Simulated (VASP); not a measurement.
AlN: single point with B3LYP

AlN:

```
CELL_PARAMETERS angstrom
0.00000 2.18399 2.18399
2.18399 0.00000 2.18399
2.18399 2.18399 0.00000
ATOMIC_POSITIONS crystal
Al 0.00000 0.00000 0.00000
N 0.75000 0.75000 0.75000
```

```yaml
Program: VASP 6.6.1
Task: single point
Functional: B3LYP
Potentials_or_basis: VASP PAW PBE potentials, release 64 (Al, N)
Cutoff: 520 eV
k_mesh: 4 × 4 × 4
Occupations: gaussian, width 0.01 eV
Spin: no spin polarisation
Dipole_correction: no
Grid_for_exact_exchange_PRECFOCK: Normal
Further_INCAR_settings: ALGO = Normal; EDIFF = 1e-06; NBANDS = 11
Share_of_exact_exchange: 0.2
```

```json
{
 "Pressure": "3.1 GPa",
 "Band gap on the k mesh": "5.28 eV (least direct gap 6.22 eV)"
}
```

Levels at points of the mesh, in eV from the valence-band top:
| k point | band 1 | band 2 | band 3 | band 4 | band 5 | band 6 | band 7 | band 8 |
| --- | --- | --- | --- | --- | --- | --- | --- | --- |
| (0.00, 0.00, 0.00) | -16.07 | 0.00 | 0.00 | 0.00 | 6.22 | 14.61 | 14.61 | 14.61 |
| (0.50, 0.00, 0.00) | -13.94 | -6.14 | -0.52 | -0.52 | 9.40 | 12.21 | 13.21 | 13.21 |
| (0.50, 0.50, 0.00) | -13.27 | -5.18 | -1.90 | -1.90 | 5.28 | 10.61 | 16.39 | 18.14 |

It took 74 s on 1 thread of Intel Xeon 8481C, with other jobs on the host, peak memory 0.14 GiB.

Caveat: the k points lie up to 0.62 Å⁻¹ apart; the PAW data sets were made with another functional, which shifts forces and pressure a little. A k mesh can miss the band edges.
